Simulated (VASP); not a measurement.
# Cr2CuGe2O8 (P-1) in VASP: single point with PBEsol

Aim: the single point of Cr2CuGe2O8 with PBEsol.

Program: VASP 6.6.1. These are calculated values, not measurements. Logs are shortened: lines on timing, memory, paths and dates and some standing lists are left out, and cuts for length are marked.

## 1. The cell of the first run

The typed cell holds 13 atoms: a = 4.901 Å, b = 6.500 Å, c = 5.104 Å, α = 111.00°, β = 112.50°, γ = 86.00°.

## 2. Single point, PBEsol

File INCAR:

```
PREC = Accurate
ENCUT = 520
EDIFF = 1E-6
ISMEAR = -1
SIGMA = 0.0153
LREAL = F
LASPH = T
NELM = 100
ALGO = Fast
ISIF = 2
LWAVE = F
LCHARG = F
GGA = PS
NBANDS = 68
```

File KPOINTS:

```
Automatic mesh
0
Gamma
  4 3 4
  0.5 0.5 0
```

File POSCAR:

```
Cr2CuGe2O8
1.0
    4.9013416900      0.0000000000      0.0000000000
    0.4534078400      6.4839830400      0.0000000000
   -1.9530450900     -1.6968462200      4.3991611200
Cr Cu Ge O
2 1 2 8
Direct
    0.2332000000      0.1855000000      0.7420000000
    0.7668000000      0.8145000000      0.2580000000
    0.5000000000      0.5000000000      0.5000000000
    0.8607000000      0.2785000000      0.1360000000
    0.1393000000      0.7215000000      0.8640000000
    0.1800000000      0.3420000000      0.1230000000
    0.8200000000      0.6580000000      0.8770000000
    0.8920000000      0.1160000000      0.3390000000
    0.1080000000      0.8840000000      0.6610000000
    0.6500000000      0.1630000000      0.7550000000
    0.3500000000      0.8370000000      0.2450000000
    0.7480000000      0.5270000000      0.2830000000
    0.2520000000      0.4730000000      0.7170000000
```

Potentials or basis: VASP PAW PBE potentials, release 64 (Cr_pv, Cu, Ge_d, O).

The run is started by

```console
$ cat potpaw_PBE.64/Cr_pv/POTCAR potpaw_PBE.64/Cu/POTCAR potpaw_PBE.64/Ge_d/POTCAR potpaw_PBE.64/O/POTCAR > POTCAR
$ mpirun -np 1 vasp_std > vasp.out
```

OUTCAR:

```text
PREC = Accurate
   ENCUT = 520
   EDIFF = 1E-6
   ISMEAR = -1
   LREAL = F
   LASPH = T
   NELM = 100
   ISIF = 2
   GGA = PS

 ion  position               nearest neighbor table
   1  0.233  0.185  0.742-  13 1.93   9 1.94   6 1.95   8 2.01  10 2.02   4 2.92   2 3.05
   2  0.767  0.815  0.258-  12 1.93   8 1.94   7 1.95   9 2.01  11 2.02   5 2.92   1 3.05
   3  0.500  0.500  0.500-   6 1.93   7 1.93  12 1.98  13 1.98
   4  0.861  0.279  0.136-  12 1.67   6 1.68   8 1.69  10 1.71   1 2.92
   5  0.139  0.721  0.864-  13 1.67   7 1.68   9 1.69  11 1.71   2 2.92
   6  0.180  0.342  0.123-   4 1.68   3 1.93   1 1.95
   7  0.820  0.658  0.877-   5 1.68   3 1.93   2 1.95
   8  0.892  0.116  0.339-   4 1.69   2 1.94   1 2.01
   9  0.108  0.884  0.661-   5 1.69   1 1.94   2 2.01
  10  0.650  0.163  0.755-   4 1.71   1 2.02
  11  0.350  0.837  0.245-   5 1.71   2 2.02
  12  0.748  0.527  0.283-   4 1.67   2 1.93   3 1.98
  13  0.252  0.473  0.717-   5 1.67   1 1.93   3 1.98

  LATTYP: Found a triclinic cell.
 ALAT       =    12.5199875290
 B/A-ratio  =     1.0116670839
 C/A-ratio  =     1.0496295478
 COS(alpha) =     0.0005946663
 COS(beta)  =     0.5537477105
 COS(gamma) =     0.8303067046

  Lattice vectors:

 A1 = (   8.3540240300,  -3.0902906000,  -8.7983222400)
 A2 = (  11.7557284700,   1.6968462200,  -4.3991611200)
 A3 = (  -1.9020671900,  -9.5742736400,  -8.7983222400)

Analysis of symmetry for initial positions (statically):
=====================================================================
 Subroutine PRICEL returns:
 Original cell was already a primitive cell.

 Routine SETGRP: Setting up the symmetry group for a
 triclinic supercell.

 Subroutine GETGRP returns: Found  2 space group operations
 (whereof  2 operations were pure point group operations)
 out of a pool of  2 trial point group operations.

The static configuration has the point symmetry S_2 .

Analysis of symmetry for dynamics (positions and initial velocities):
=====================================================================
 Subroutine PRICEL returns:
 Original cell was already a primitive cell.

 Routine SETGRP: Setting up the symmetry group for a
 triclinic supercell.

 Subroutine GETGRP returns: Found  2 space group operations
 (whereof  2 operations were pure point group operations)
 out of a pool of  2 trial point group operations.

The dynamic configuration has the point symmetry S_2 .

 Subroutine INISYM returns: Found  2 space group operations
 (whereof  2 operations are pure point group operations),
 and found     1 'primitive' translations

----------------------------------------------------------------------------------------

                                     Primitive cell

  volume of cell :     139.8063

  direct lattice vectors                    reciprocal lattice vectors
     4.901341690  0.000000000  0.000000000     0.204025767 -0.014266984  0.085075912
     0.453407840  6.483983040  0.000000000     0.000000000  0.154226190  0.059488189
    -1.953045090 -1.696846220  4.399161120     0.000000000  0.000000000  0.227316066

  length of vectors
     4.901341690  6.499816515  5.103556679     0.221512915  0.165301429  0.227316066

  position of ions in fractional coordinates (direct lattice)
     0.233200000  0.185500000  0.742000000
     0.766800000  0.814500000  0.258000000
     0.500000000  0.500000000  0.500000000
     0.860700000  0.278500000  0.136000000
     0.139300000  0.721500000  0.864000000
     0.180000000  0.342000000  0.123000000
     0.820000000  0.658000000  0.877000000
     0.892000000  0.116000000  0.339000000
     0.108000000  0.884000000  0.661000000
     0.650000000  0.163000000  0.755000000
     0.350000000  0.837000000  0.245000000
     0.748000000  0.527000000  0.283000000
     0.252000000  0.473000000  0.717000000

  ion indices of the primitive-cell ions
   primitive index   ion index
                 1           1
                 2           2
                 3           3
                 4           4
                 5           5
                 6           6
                 7           7
                 8           8
                 9           9
                10          10
                11          11
                12          12
                13          13

----------------------------------------------------------------------------------------

 KPOINTS: Automatic mesh

Automatic generation of k-mesh.
 Grid dimensions read from file:
 generate k-points for:    4    3    4

 Generating k-lattice:

  Cartesian coordinates                     Fractional coordinates (reciprocal lattice)
     0.051006442 -0.003566746  0.021268978     0.250000000  0.000000000  0.000000000
     0.000000000  0.051408730  0.019829396     0.000000000  0.333333333  0.000000000
     0.000000000  0.000000000  0.056829017     0.000000000  0.000000000  0.250000000

  Length of vectors
     0.055378229  0.055100476  0.056829017

  Shift w.r.t. Gamma in fractional coordinates (k-lattice)
     0.500000000  0.500000000  0.000000000

 Subroutine IBZKPT returns following result:
 ===========================================

 Found     24 irreducible k-points:

 Following reciprocal coordinates:
            Coordinates               Weight
  0.125000  0.166667 -0.000000      2.000000
  0.375000  0.166667  0.000000      2.000000
 -0.375000  0.166667  0.000000      2.000000
 -0.125000  0.166667  0.000000      2.000000
  0.125000  0.500000  0.000000      2.000000
  0.375000  0.500000  0.000000      2.000000
[... 16 lines left out ...]
  0.125000  0.500000  0.500000      2.000000
  0.375000  0.500000  0.500000      2.000000
   k-points           NKPTS =     24   k-points in BZ     NKDIM =     24   number of bands    NBANDS=     68
   number of dos      NEDOS =    301   number of ions     NIONS =     13
   total plane-waves  NPLWV =  69120
   dimension x,y,z NGX =    36 NGY =   48 NGZ =   40
   dimension x,y,z NGXF=    72 NGYF=   96 NGZF=   80
   ions per type =               2   1   2   8
   NGX,Y,Z   is equivalent  to a cutoff of  12.21, 12.28, 13.03 a.u.
   NGXF,Y,Z  is equivalent  to a cutoff of  24.42, 24.55, 26.06 a.u.
 SYSTEM =  unknown system
   PREC   = accura    normal or accurate (medium, high low for compatibility)
   ISTART =      0    job   : 0-new  1-cont  2-samecut
   ICHARG =      2    charge: 1-file 2-atom 10-const
   ISPIN  =      1    spin polarized calculation?
   LNONCOLLINEAR =      F non collinear calculations
   LSORBIT =      F    spin-orbit coupling
   LASPH  =      T    aspherical Exc in radial PAW
   ENCUT  =  520.0 eV  38.22 Ry    6.18 a.u.   9.11 12.09  9.49*2*pi/ulx,y,z
   NELM   =    100;   NELMIN=  2; NELMDL= -5     # of ELM steps
   EDIFF  = 0.1E-05   stopping-criterion for ELM
   LREAL  =      F    real-space projection
   EDIFFG = 0.1E-04   stopping-criterion for IOM
   NSW    =      0    number of steps for IOM
   IBRION =     -1    ionic relax: 0-MD 1-quasi-New 2-CG
   NFREE  =      0    steps in history (QN), initial steepest desc. (CG)
   ISIF   =      2    stress and relaxation
   ISYM   =      2    0-nonsym 1-usesym 2-fastsym
   POTIM  = 0.5000    time-step for ionic-motion
   TEBEG  =    0.0;   TEEND  =   0.0 temperature during run
   PSTRESS=    0.0 pullay stress
   NELECT =     111.0000    total number of electrons
   NUPDOWN=      -1.0000    fix difference up-down
   EMIN   =  10.00;   EMAX   =-10.00  energy-range for DOS
   EFERMI =   0.00;   METHOD = LEGACY
   ISMEAR =    -1;   SIGMA  =   0.02  broadening in eV -4-tet -1-fermi 0-gaus
   EFERMI_NEDOS =   21; number of points for ismear=-14 and -15
   IALGO  =     68    algorithm
   IMIX   =      4    mixing-type and parameters
     AMIX     =   0.40;   BMIX     =  1.00
     AMIX_MAG =   1.60;   BMIX_MAG =  1.00
  volume/ion in A,a.u.               =      10.75        72.57
  Fermi-wavevector in a.u.,A,eV,Ry     =   1.515911  2.864656 31.265983  2.297985
  Thomas-Fermi vector in A             =   2.625371
   LORBIT       =      0    0 simple, 1 ext, 2 COOP (PROOUT), +10 PAW based schemes
   GGA     = PS    functional components
   LHFCALC =     F    Hartree Fock is set to
   AEXX    =    0.0000 exact exchange contribution
   IVDW    =     0    specifies the selected vdW correction
   LEPSILON=     F    determine dielectric tensor
   LRPA    =     F    only Hartree local field effects (RPA)
 non-spin polarized calculation
 RMM-DIIS sequential band-by-band and
  energy-cutoff  :      520.00
  volume of cell :      139.81
 maximum number of plane-waves:      3780
   NGX = 19   NGY = 25   NGZ = 19

 number of electron     110.9999985 magnetization

 Free energy of the ion-electron system (eV)
  ---------------------------------------------------
  ext. energy  EPLUGINS =         0.00000000
  ---------------------------------------------------
  free energy    TOTEN  =       -90.90952426 eV

  energy without entropy =      -90.89465009  energy(sigma->0) =      -90.90208718

 E-fermi :   5.8365     XC(G=0): -11.5855

 val. band max:        5.8229938977   @ k =  -0.1250   0.1667   0.2500
 cond. band min:       5.8387435765   @ k =  -0.1250  -0.1667   0.2500
 fundamental gap:      0.0157496788
 Fermi energy:         5.8365067830

 k-point     1 :       0.1250    0.1667   -0.0000
  band No.  band energies     occupation
      1     -38.2703      2.00000
      2     -38.2685      2.00000
      3     -38.1329      2.00000
      4     -38.0899      2.00000
      5     -37.8605      2.00000
      6     -37.8589      2.00000
[... 59 lines left out ...]
     66      12.2044      0.00000
     67      12.8178      0.00000

 k-point     2 :       0.3750    0.1667    0.0000
  band No.  band energies     occupation
      1     -38.2703      2.00000
      2     -38.2692      2.00000
      3     -38.1327      2.00000
      4     -38.0901      2.00000
      5     -37.8608      2.00000
      6     -37.8586      2.00000
[... 59 lines left out ...]
     66      11.6289      0.00000
     67      12.3451      0.00000

 k-point     3 :      -0.3750    0.1667    0.0000
  band No.  band energies     occupation
      1     -38.2702      2.00000
      2     -38.2693      2.00000
      3     -38.1329      2.00000
      4     -38.0899      2.00000
      5     -37.8607      2.00000
      6     -37.8587      2.00000
[... 1459 lines left out ...]
     66      11.8159      0.00000
     67      12.0351      0.00000

 k-point    24 :       0.3750    0.5000    0.5000
  band No.  band energies     occupation
      1     -38.2703      2.00000
      2     -38.2692      2.00000
      3     -38.1328      2.00000
      4     -38.0901      2.00000
      5     -37.8606      2.00000
      6     -37.8589      2.00000
[... 59 lines left out ...]
     66      11.5884      0.00000
     67      12.1125      0.00000
 [bands above 67 left out]

------------------------ aborting loop because EDIFF is reached ----------------------------------------

  FORCE on cell =-STRESS in cart. coord.  units (eV):
  Direction    XX          YY          ZZ          XY          YZ          ZX
  --------------------------------------------------------------------------------------
  -------------------------------------------------------------------------------------
  Total        8.5012330      9.7920811      6.5775227      0.1790576     -1.6980992     -0.1966867
  in kB       97.4239612    112.2170546     75.3782793      2.0519962    -19.4601835     -2.2540252
  external PRESSURE =      95.0064317 kB  Pullay stress =       0.0000000 kB

 VOLUME and BASIS-vectors are now :
 -----------------------------------------------------------------------------
  energy-cutoff  :      520.00
  volume of cell :      139.81
      direct lattice vectors                 reciprocal lattice vectors
     4.901341690  0.000000000  0.000000000     0.204025767 -0.014266984  0.085075912
     0.453407840  6.483983040  0.000000000     0.000000000  0.154226190  0.059488189
    -1.953045090 -1.696846220  4.399161120     0.000000000  0.000000000  0.227316066

 POSITION                                       TOTAL-FORCE (eV/Angst)
 -----------------------------------------------------------------------------------
     -0.22206     -0.05628      3.26418         0.182729      0.238013     -0.960200
      3.62376      4.84342      1.13498        -0.182729     -0.238013      0.960200
      1.70085      2.39357      2.19958        -0.000000      0.000000      0.000000
      4.07924      1.57502      0.59829        -0.261258      0.068814     -1.372744
     -0.67754      3.21212      3.80088         0.261258     -0.068814      1.372744
      0.79708      2.00881      0.54110         4.421933     -0.133814     -1.062733
      2.60462      2.77833      3.85806        -4.421933      0.133814      1.062733
      3.76251      0.17691      1.49132        -0.354561     -2.722686      1.541949
     -0.36081      4.61023      2.90785         0.354561      2.722686     -1.541949
      1.78523     -0.22423      3.32137        -2.740947     -0.526091     -0.787557
      1.61648      5.01137      1.07779         2.740947      0.526091      0.787557
      3.35244      2.93685      1.24496        -1.848751      2.655847      1.670267
      0.04927      1.85029      3.15420         1.848751     -2.655847     -1.670267
 -----------------------------------------------------------------------------------
    total drift:                                0.000000      0.000000     -0.000000

  FREE ENERGIE OF THE ION-ELECTRON SYSTEM (eV)
  ---------------------------------------------------
  free  energy   TOTEN  =       -90.9095242640 eV

  energy  without entropy=      -90.8946500888  energy(sigma->0) =      -90.90208718
```

Wall time 7 min (1 thread of Intel Xeon Platinum 8375C at 2.90GHz (Ice Lake), shared host); peak memory 0.37 GiB.

What came out:

| Quantity | Value |
| --- | --- |
| Free energy | -90.9095 eV |
| Pressure | 9.5 GPa |
| Largest force | 4.550 eV/Å |
| Band gap on the k mesh | zero (an odd number of electrons rules out a gap without spin polarisation) |

Forces in eV/Å, atoms in the order of the input:
```
Cr   0.183  0.238 -0.960
Cr  -0.183 -0.238  0.960
Cu   0.000  0.000  0.000
Ge  -0.261  0.069 -1.373
Ge   0.261 -0.069  1.373
O    4.422 -0.134 -1.063
O   -4.422  0.134  1.063
O   -0.355 -2.723  1.542
O    0.355  2.723 -1.542
O   -2.741 -0.526 -0.788
O    2.741  0.526  0.788
O   -1.849  2.656  1.670
O    1.849 -2.656 -1.670
```

Levels at points of the mesh, in eV from the Fermi level:
| k point | band 53 | band 54 | band 55 | band 56 | band 57 | band 58 |
| --- | --- | --- | --- | --- | --- | --- |
| (0.12, 0.17, 0.00) | -0.61 | -0.28 | -0.12 | -0.07 | 0.17 | 0.28 |

Caveat: the cell stands under pressure; the PAW data sets were made with another functional, which shifts forces and pressure a little; an odd number of electrons without spin polarisation forces a metal; a magnetic or distorted state may lie lower; the run has no spin polarisation; semilocal functionals often make such compounds metallic where correlation or magnetic order opens a gap, which also shifts bond lengths.
